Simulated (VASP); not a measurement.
# AlN (P1) in VASP: single point with PBE

Aim: the single point of AlN with PBE.

Program: VASP 6.6.1. These are calculated values, not measurements. Logs are shortened: lines on timing, memory, paths and dates and some standing lists are left out, and cuts for length are marked.

**1. The cell of the first run**

The typed cell holds 32 atoms: a = 5.666 Å, b = 5.666 Å, c = 9.682 Å, α = 90.00°, β = 90.00°, γ = 120.00°.

**2. Single point, PBE**

File INCAR:

```
PREC = Accurate
ENCUT = 520
EDIFF = 1E-6
ISMEAR = -1
SIGMA = 0.112
LREAL = Auto
LASPH = True
NELM = 60
ALGO = Normal
ISIF = 2
LWAVE = False
LCHARG = False
GGA = PE
NBANDS = 86
```

File KPOINTS:

```
Automatic mesh
0
Gamma
  6 6 2
```

File POSCAR:

```
AlN
1.0
    5.6657062289     -0.0000000001      0.0000000000
   -2.8328531144      4.9066455246      0.0000000000
    0.0000000000      0.0000000000      9.6820216805
Al N
16 16
Direct
    0.0089463321      0.0124688037      0.0046521276
    0.0003932330     -0.0083947373      0.2492373060
    0.0043738153     -0.0075310107      0.4904684328
   -0.0173838155     -0.0128332075      0.7535245469
    0.0186330221      0.5351923196     -0.0006882860
    0.0235202495      0.5125026838      0.2532000114
   -0.0023194810      0.4934493409      0.5090329440
   -0.0016030224      0.5045202446      0.7283965305
    0.4861575569     -0.0099204232     -0.0043394863
    0.5052009938      0.0035936976      0.2380895309
    0.5291540455      0.0182880544      0.4949791643
    0.4776272965     -0.0136946922      0.7568466837
    0.4986216169      0.5158825897      0.0043652040
    0.4822732439      0.4774216903      0.2533459520
    0.4883986298      0.4890469442      0.5032353945
    0.5241643422      0.5092403736      0.7536723466
    0.1442614538      0.3144413005      0.1327954060
    0.3257622466      0.1747203860      0.3923606170
    0.1785350608      0.3211738024      0.6212434963
    0.3372729501      0.1468273990      0.8759277019
    0.1544281146      0.8203331543      0.1213816741
    0.3506193020      0.6651799042      0.3867729410
    0.1703350893      0.8116243531      0.6212791293
    0.3042241427      0.6421531746      0.8847311319
    0.6514897878      0.3355983211      0.1243874513
    0.8358337260      0.1755665853      0.3760709406
    0.6626837337      0.3553941265      0.6241851340
    0.8368782963      0.1662622653      0.8738678015
    0.6713053693      0.8384204605      0.1154774320
    0.8272484404      0.6696872606      0.3760491476
    0.6631186730      0.8387355433      0.6209647322
    0.8356159388      0.6868342095      0.8755856245
```

Potentials or basis: VASP PAW PBE potentials, release 64 (Al, N).

Run with:

```sh
$ cat potpaw_PBE.64/Al/POTCAR potpaw_PBE.64/N/POTCAR > POTCAR
$ mpirun -np 1 vasp_std > vasp.out
```

OUTCAR:

```text
PREC = Accurate
   ENCUT = 520
   EDIFF = 1E-6
   ISMEAR = -1
   LREAL = Auto
   LASPH = True
   NELM = 60
   ISIF = 2
   GGA = PE

 ion  position               nearest neighbor table
   1  0.009  0.012  0.005-  17 1.93  29 1.97  21 2.01  32 2.03  28 2.04  20 2.04   2 2.37   4 2.44
                             5 2.73   9 2.77  13 2.81  13 2.85   9 2.90   5 2.93
   2  0.000  0.992  0.249-  17 1.95  30 2.00  21 2.02  29 2.07  26 2.11  18 2.12   3 2.34   1 2.37
                            14 2.74   6 2.78  10 2.83  10 2.84   6 2.89  14 2.92
   3  0.004  0.992  0.490-  18 1.84  30 1.93  26 2.05  19 2.05  31 2.10  23 2.12   2 2.34   4 2.55
                            11 2.77  15 2.78   7 2.81   7 2.86  15 2.89  11 2.90
   4  0.983  0.987  0.754-  32 1.89  28 1.98  31 2.03  19 2.09  20 2.11  23 2.19   1 2.44   3 2.55
                            16 2.65   8 2.79  12 2.81  12 2.86   8 2.90  16 3.01
   5  0.019  0.535  0.999-  24 1.80  21 1.83  32 2.03  17 2.15  25 2.17  28 2.18   6 2.46   9 2.61
                             8 2.63   1 2.73  13 2.78  13 2.89   1 2.93   9 3.05
   6  0.024  0.513  0.253-  17 1.96  21 1.98  26 2.04  22 2.06  30 2.11  25 2.21   5 2.46   7 2.48
                            14 2.70  10 2.76   2 2.78   2 2.89  10 2.91  14 2.97
   7  0.998  0.493  0.509-  23 1.90  27 1.99  26 2.02  19 2.05  22 2.10   8 2.12  30 2.13   6 2.48
                            11 2.68  15 2.79   3 2.81   3 2.86  15 2.87  11 3.00
   8  0.998  0.505  0.728-  23 1.83  27 1.93  19 2.06   7 2.12  24 2.13  28 2.18  32 2.21   5 2.63
                            16 2.71  12 2.74   4 2.79   4 2.90  12 2.96  16 2.98
   9  0.486  0.990  0.996-  20 1.90  24 2.02  29 2.02  21 2.03  28 2.09  25 2.10  12 2.31  10 2.35
[... 17 lines left out ...]
  19  0.179  0.321  0.621-  15 1.90   7 2.05   3 2.05   8 2.06   4 2.09  16 2.13
  20  0.337  0.147  0.876-  12 1.87   9 1.90   1 2.04   4 2.11  16 2.14  13 2.20
  21  0.154  0.820  0.121-   5 1.83   6 1.98   1 2.01   2 2.02   9 2.03  10 2.06
  22  0.351  0.665  0.387-  15 1.91  11 2.02  14 2.04   6 2.06   7 2.10  10 2.20
[... 8 lines left out ...]
  31  0.663  0.839  0.621-  11 1.97   4 2.03  15 2.06  16 2.07   3 2.10  12 2.10
  32  0.836  0.687  0.876-   4 1.89  16 1.93   1 2.03   5 2.03  13 2.07   8 2.21

  LATTYP: Found a hexagonal cell.
 ALAT       =     5.6657062289
 C/A-ratio  =     1.7088816979

  Lattice vectors:

 A1 = (   5.6657062289,  -0.0000000001,   0.0000000000)
 A2 = (  -2.8328531144,   4.9066455246,   0.0000000000)
 A3 = (   0.0000000000,   0.0000000000,   9.6820216805)

Analysis of symmetry for initial positions (statically):
=====================================================================
 Subroutine PRICEL returns:
 Original cell was already a primitive cell.

 Routine SETGRP: Setting up the symmetry group for a
 hexagonal supercell.

 Subroutine GETGRP returns: Found  1 space group operations
 (whereof  1 operations were pure point group operations)
 out of a pool of 24 trial point group operations.

The static configuration has the point symmetry C_1 .

Analysis of symmetry for dynamics (positions and initial velocities):
=====================================================================
 Subroutine PRICEL returns:
 Original cell was already a primitive cell.

 Routine SETGRP: Setting up the symmetry group for a
 hexagonal supercell.

 Subroutine GETGRP returns: Found  1 space group operations
 (whereof  1 operations were pure point group operations)
 out of a pool of 24 trial point group operations.

The dynamic configuration has the point symmetry C_1 .

 Subroutine INISYM returns: Found  1 space group operations
 (whereof  1 operations are pure point group operations),
 and found     1 'primitive' translations

----------------------------------------------------------------------------------------

                                     Primitive cell

  volume of cell :     269.1564

  direct lattice vectors                    reciprocal lattice vectors
     5.665706229 -0.000000000  0.000000000     0.176500503  0.101902613  0.000000000
    -2.832853114  4.906645525  0.000000000     0.000000000  0.203805226  0.000000000
     0.000000000  0.000000000  9.682021681     0.000000000  0.000000000  0.103284214

  length of vectors
     5.665706229  5.665706229  9.682021681     0.203805226  0.203805226  0.103284214

  position of ions in fractional coordinates (direct lattice)
     0.008946332  0.012468804  0.004652128
     0.000393233  0.991605263  0.249237306
     0.004373815  0.992468989  0.490468433
     0.982616185  0.987166792  0.753524547
     0.018633022  0.535192320  0.999311714
     0.023520250  0.512502684  0.253200011
[... 24 lines left out ...]
     0.663118673  0.838735543  0.620964732
     0.835615939  0.686834209  0.875585624

  ion indices of the primitive-cell ions
   primitive index   ion index
                 1           1
                 2           2
                 3           3
                 4           4
                 5           5
                 6           6
[... 24 lines left out ...]
                31          31
                32          32

----------------------------------------------------------------------------------------

 KPOINTS: Automatic mesh

Automatic generation of k-mesh.
 Grid dimensions read from file:
 generate k-points for:    6    6    2

 Generating k-lattice:

  Cartesian coordinates                     Fractional coordinates (reciprocal lattice)
     0.029416751  0.016983769  0.000000000     0.166666667  0.000000000  0.000000000
     0.000000000  0.033967538  0.000000000     0.000000000  0.166666667  0.000000000
     0.000000000  0.000000000  0.051642107     0.000000000  0.000000000  0.500000000

  Length of vectors
     0.033967538  0.033967538  0.051642107

  Shift w.r.t. Gamma in fractional coordinates (k-lattice)
     0.000000000  0.000000000  0.000000000

 Subroutine IBZKPT returns following result:
 ===========================================

 Found     40 irreducible k-points:

 Following reciprocal coordinates:
            Coordinates               Weight
  0.000000  0.000000  0.000000      1.000000
  0.166667  0.000000  0.000000      2.000000
  0.000000  0.166667  0.000000      2.000000
 -0.166667  0.166667  0.000000      2.000000
  0.333333  0.000000  0.000000      2.000000
 -0.000000  0.333333  0.000000      2.000000
[... 16 lines left out ...]
  0.000000  0.166667  0.500000      2.000000
 -0.166667  0.166667  0.500000      2.000000
 [... further k-points ...]
   k-points           NKPTS =     40   k-points in BZ     NKDIM =     40   number of bands    NBANDS=     86
   number of dos      NEDOS =    301   number of ions     NIONS =     32
   total plane-waves  NPLWV = 127008
   dimension x,y,z NGX =    42 NGY =   42 NGZ =   72
   dimension x,y,z NGXF=    84 NGYF=   84 NGZF=  144
   ions per type =              16  16
   NGX,Y,Z   is equivalent  to a cutoff of  12.32, 12.32, 12.36 a.u.
   NGXF,Y,Z  is equivalent  to a cutoff of  24.65, 24.65, 24.73 a.u.
 SYSTEM =  unknown system
   PREC   = accura    normal or accurate (medium, high low for compatibility)
   ISTART =      0    job   : 0-new  1-cont  2-samecut
   ICHARG =      2    charge: 1-file 2-atom 10-const
   ISPIN  =      1    spin polarized calculation?
   LNONCOLLINEAR =      F non collinear calculations
   LSORBIT =      F    spin-orbit coupling
   LASPH  =      T    aspherical Exc in radial PAW
   ENCUT  =  520.0 eV  38.22 Ry    6.18 a.u.  10.53 10.53 18.00*2*pi/ulx,y,z
   NELM   =     60;   NELMIN=  2; NELMDL= -5     # of ELM steps
   EDIFF  = 0.1E-05   stopping-criterion for ELM
   LREAL  =      T    real-space projection
   EDIFFG = 0.1E-04   stopping-criterion for IOM
   NSW    =      0    number of steps for IOM
[... 5 lines left out ...]
   TEBEG  =    0.0;   TEEND  =   0.0 temperature during run
   PSTRESS=    0.0 pullay stress
   NELECT =     128.0000    total number of electrons
   NUPDOWN=      -1.0000    fix difference up-down
   EMIN   =  10.00;   EMAX   =-10.00  energy-range for DOS
   EFERMI =   0.00;   METHOD = LEGACY
   ISMEAR =    -1;   SIGMA  =   0.11  broadening in eV -4-tet -1-fermi 0-gaus
   EFERMI_NEDOS =   21; number of points for ismear=-14 and -15
   IALGO  =     38    algorithm
   IMIX   =      4    mixing-type and parameters
     AMIX     =   0.40;   BMIX     =  1.00
     AMIX_MAG =   1.60;   BMIX_MAG =  1.00
  volume/ion in A,a.u.               =       8.41        56.76
  Fermi-wavevector in a.u.,A,eV,Ry     =   1.277840  2.414768 22.216622  1.632876
  Thomas-Fermi vector in A             =   2.410417
   LORBIT       =      0    0 simple, 1 ext, 2 COOP (PROOUT), +10 PAW based schemes
   GGA     = PE    functional components
   LHFCALC =     F    Hartree Fock is set to
   AEXX    =    0.0000 exact exchange contribution
   IVDW    =     0    specifies the selected vdW correction
   LEPSILON=     F    determine dielectric tensor
   LRPA    =     F    only Hartree local field effects (RPA)
 non-spin polarized calculation
  energy-cutoff  :      520.00
  volume of cell :      269.16
 maximum number of plane-waves:      7308
   NGX = 21   NGY = 21   NGZ = 37

 number of electron     127.9999999 magnetization

 Free energy of the ion-electron system (eV)
  ---------------------------------------------------
  ext. energy  EPLUGINS =         0.00000000
  ---------------------------------------------------
  free energy    TOTEN  =      -223.31377088 eV

  energy without entropy =     -223.31377088  energy(sigma->0) =     -223.31377088

 E-fermi :  12.2124     XC(G=0): -12.1658

 val. band max:        9.9742051930   @ k =   0.0000   0.0000   0.0000
 cond. band min:      14.3941614307   @ k =   0.0000   0.0000   0.5000
 fundamental gap:      4.4199562377
 Fermi energy:        12.2124187269

 k-point     1 :       0.0000    0.0000    0.0000
  band No.  band energies     occupation
      1      -7.8466      2.00000
      2      -6.8813      2.00000
      3      -6.5400      2.00000
      4      -5.0865      2.00000
      5      -4.8571      2.00000
      6      -4.6232      2.00000
[... 1885 lines left out ...]
     75      16.0524      0.00000
     76      16.1556      0.00000

 [... further k-points ...]

 [bands above 76 left out]

------------------------ aborting loop because EDIFF is reached ----------------------------------------

  FORCE on cell =-STRESS in cart. coord.  units (eV):
  Direction    XX          YY          ZZ          XY          YZ          ZX
  --------------------------------------------------------------------------------------
  -------------------------------------------------------------------------------------
  Total       16.9707494     18.1851300     25.2771083      1.1697400      0.4332558     -3.1719558
  in kB      101.0198725    108.2485794    150.4642017      6.9629801      2.5789933    -18.8813447
  external PRESSURE =     119.9108845 kB  Pullay stress =       0.0000000 kB

 VOLUME and BASIS-vectors are now :
 -----------------------------------------------------------------------------
  energy-cutoff  :      520.00
  volume of cell :      269.16
      direct lattice vectors                 reciprocal lattice vectors
     5.665706229 -0.000000000  0.000000000     0.176500503  0.101902613  0.000000000
    -2.832853114  4.906645525  0.000000000     0.000000000  0.203805226  0.000000000
     0.000000000  0.000000000  9.682021681     0.000000000  0.000000000  0.103284214

 POSITION                                       TOTAL-FORCE (eV/Angst)
 -----------------------------------------------------------------------------------
      0.01537      0.06118      0.04504        -1.215020      0.235424     -1.849329
     -2.80684      4.86546      2.41312        -1.173754     -0.328105      0.517350
     -2.78674      4.86969      4.74873        -0.792238     -0.261720      2.930327
      2.77072      4.84368      7.29564         0.060443      1.821003     -1.276934
     -1.41055      2.62600      9.67536        -2.306272     -4.111164     -1.190963
     -1.31859      2.51467      2.45149        -1.347502     -1.120210      1.057004
[... 24 lines left out ...]
      1.38102      4.11538      6.01219         0.663985      0.048699      1.270439
      2.78865      3.37005      8.47744         0.238141     -1.660561      0.295018
 -----------------------------------------------------------------------------------
    total drift:                                0.011863     -0.004604     -0.009304

  FREE ENERGIE OF THE ION-ELECTRON SYSTEM (eV)
  ---------------------------------------------------
  free  energy   TOTEN  =      -223.3137708774 eV

  energy  without entropy=     -223.3137708751  energy(sigma->0) =     -223.31377088
```

It took 16 min on 1 thread of Intel Xeon 6975P-C (Granite Rapids), shared host; peak memory 0.69 GiB.

Results:

```
Free energy            : -223.3138 eV
Pressure               : 12.0 GPa
Largest force          : 6.397 eV/Å
Band gap on the k mesh : 4.42 eV (least direct gap 4.47 eV)
```

Forces on the atoms (eV/Å):
```
Al  -1.215  0.235 -1.849
Al  -1.174 -0.328  0.517
Al  -0.792 -0.262  2.930
Al   0.060  1.821 -1.277
Al  -2.306 -4.111 -1.191
Al  -1.348 -1.120  1.057
Al   0.670  0.397 -4.448
Al   0.960 -1.867  6.043
Al   1.681  1.681  0.149
Al   0.923  0.226  1.754
Al  -1.206 -1.480  0.974
Al   1.445  0.164 -2.126
Al   0.920 -1.051 -0.453
Al   0.814  1.017  0.651
Al   0.145  1.641  0.321
Al  -1.765 -0.794 -0.254
N    1.244  1.656 -0.189
N    1.831 -1.441 -3.532
N   -2.084  0.033  1.418
N   -1.731  1.515  0.141
N    0.801  1.710  1.793
N   -2.027  0.567 -2.750
N   -0.889  1.976  0.424
N    2.313  1.723 -1.738
N    0.407 -0.305  0.183
N    0.116 -0.029 -0.682
N    2.069 -1.671  0.120
N   -0.944  0.164 -0.185
N   -1.097 -0.247  1.552
N    1.277 -0.207 -0.918
N    0.664  0.049  1.270
N    0.238 -1.661  0.295
```

Stress tensor (GPa, compression positive):
```
10.10  0.70 -1.89
 0.70 10.82  0.26
-1.89  0.26 15.05
```

Caveat: the cell stands under pressure; forces of over 1 eV/Å act on the atoms, so gaps and moduli don't describe the material at rest.
